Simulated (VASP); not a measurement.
Input of a VASP 6.6.1 run:

File INCAR:

```
PREC = Accurate
ENCUT = 520
EDIFF = 1E-6
ISMEAR = -1
SIGMA = 0.15
LREAL = False
LASPH = True
NELM = 100
ALGO = Normal
ISIF = 2
LWAVE = False
LCHARG = False
IBRION = 2
NSW = 80
EDIFFG = -0.03
KPAR = 2
```

The input KPOINTS:

```
Automatic mesh
0
Gamma
  3 3 1
```

File POSCAR:

```
Sc12Pd
1.0
    6.6200000000      0.0000000000      0.0000000000
    3.3100000000      5.7330880000      0.0000000000
    0.0000000000      0.0000000000     18.2761400000
Sc Pd
12 1
Selective dynamics
Direct
    0.0000000000      0.0000000000      0.0547161000  F F F
    0.5000000000      0.0000000000      0.0547161000  F F F
    0.0000000000      0.5000000000      0.0547161000  F F F
    0.5000000000      0.5000000000      0.0547161000  F F F
   -0.1666667000      0.3333333000      0.1990612000  T T T
    0.3333333000      0.3333333000      0.1990612000  T T T
   -0.1666667000      0.8333333000      0.1990612000  T T T
    0.3333333000      0.8333333000      0.1990612000  T T T
    0.0000000000      0.0000000000      0.3434062000  T T T
    0.5000000000      0.0000000000      0.3434062000  T T T
    0.0000000000      0.5000000000      0.3434062000  T T T
    0.5000000000      0.5000000000      0.3434062000  T T T
    0.1656368000      0.6677931000      0.4823852000  T T T
```

Potentials or basis: VASP PAW LDA potentials, release 64 (Sc_sv, Pd).

Launch:

```sh
$ cat potpaw_LDA.64/Sc_sv/POTCAR potpaw_LDA.64/Pd/POTCAR > POTCAR
$ mpirun -np 4 vasp_std > vasp.out
```

Problem. Estimate the band gap on the k mesh.

Solution. Zero (bands 71 and 72 overlap by 0.12 eV).

Problem. Predict the energy gained by relaxing.

Solution. 172.1 meV/atom.

Step by step:
| step | energy change (eV) | largest force on free atoms (eV/Å) | pressure (GPa) |
| --- | --- | --- | --- |
| 1 | 0.0000 | 2.8889 | -3.38 |
| 2 | -0.4946 | 2.8728 | -3.36 |
| 3 | -1.5348 | 1.0363 | -2.71 |
| 4 | -1.5225 | 1.1077 | -2.36 |
| 5 | -1.5500 | 0.6947 | -2.58 |
| 6 | -1.6784 | 0.5828 | -2.50 |
| 7 | -1.8121 | 0.5715 | -2.23 |
| 8 | -1.9254 | 0.4684 | -2.22 |
| 9 | -1.9539 | 0.6590 | -2.17 |
| 10 | -2.0363 | 0.5858 | -2.03 |
| 11 | -2.1737 | 0.3552 | -1.56 |
| 12 | -2.1807 | 0.3390 | -1.41 |
| 13 | -2.2117 | 0.1816 | -1.34 |
| 14 | -2.2213 | 0.2328 | -1.26 |
| 15 | -2.2321 | 0.1301 | -1.31 |
| 16 | -2.2321 | 0.1312 | -1.31 |
| 17 | -2.2342 | 0.1003 | -1.29 |
| 18 | -2.2364 | 0.0472 | -1.24 |
| 19 | -2.2365 | 0.0572 | -1.23 |
| 20 | -2.2376 | 0.0268 | -1.20 |

Caveat: the k points lie up to 0.37 Å⁻¹ apart; there is no dipole correction, which matters where the two faces differ.

Run time: the LDA relaxation behind this (13 atoms in its input) took 64 min on 4 MPI ranks of Intel Xeon Platinum 8375C (Ice Lake). The host was shared with other jobs, which can slow a run.
